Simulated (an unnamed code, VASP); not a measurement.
# One calculation of WSe2, two programs

```
Se W
1.0
     3.28549    0.00000    0.00000
    -1.64275    2.84532    0.00000
     0.00000    0.00000   24.23865
Se W
4 2
Direct
  0.33333 0.66667 0.18565
  0.33333 0.66667 0.32466
  0.33333 0.83333 0.45503
  0.33333 0.83333 0.59404
  0.66667 0.33333 0.25516
  0.66667 0.50000 0.52453
```

Alike in both runs: task single point; functional PBE; dispersion D3(BJ); k mesh 9 × 9 × 1; occupations gaussian, width 0.05 eV; no spin polarisation.

|  | VASP | unnamed code |
| --- | --- | --- |
| version | VASP 6.6.1 | unnamed code |
| potentials or method | VASP PAW PBE potentials, release 64 (Se, W_sv) | scalar-relativistic, plane waves, PAW |
| plane-wave cutoff (eV) | 520 | 420 |
| valence electrons in the cell | 52 | 92 |

The unnamed code gave:

| Property | Result |
| --- | --- |
| gap on the k mesh at the Fermi level (eV) | 1.33 |
| least direct gap on the mesh (eV) | 1.63 |
| rms of the force components (eV/Å) | 0.125 |

Problem. Which values does VASP return?

Solution. gap on the k mesh at the Fermi level (eV): 1.32; least direct gap on the mesh (eV): 1.62; rms of the force components (eV/Å): 0.111.

VASP's potentials hold 52 valence electrons a cell and the unnamed code's 92, so a difference there can come from the potentials and not from the codes.

Spin-orbit coupling is off throughout.

Run times:

|  | VASP | unnamed code |
| --- | --- | --- |
| wall time | not given | 62 s |
| run on | 1 core | 2 threads |
| processor | Intel Xeon 6975P-C (Granite Rapids) | Intel Xeon at 2.5 GHz (Skylake/Cascade Lake) |
| launch command | `mpirun -np 1 vasp_std > vasp.out` | `dft run input.yaml --threads 2 --pin off --max-ram 6144MiB --backend cpu --events-out ev --progress --plain --runs-dir out` |

Each time is that of a single run on a host shared with other jobs, which can slow it. A run may also have computed things that aren't shown. The unnamed code was a development build.
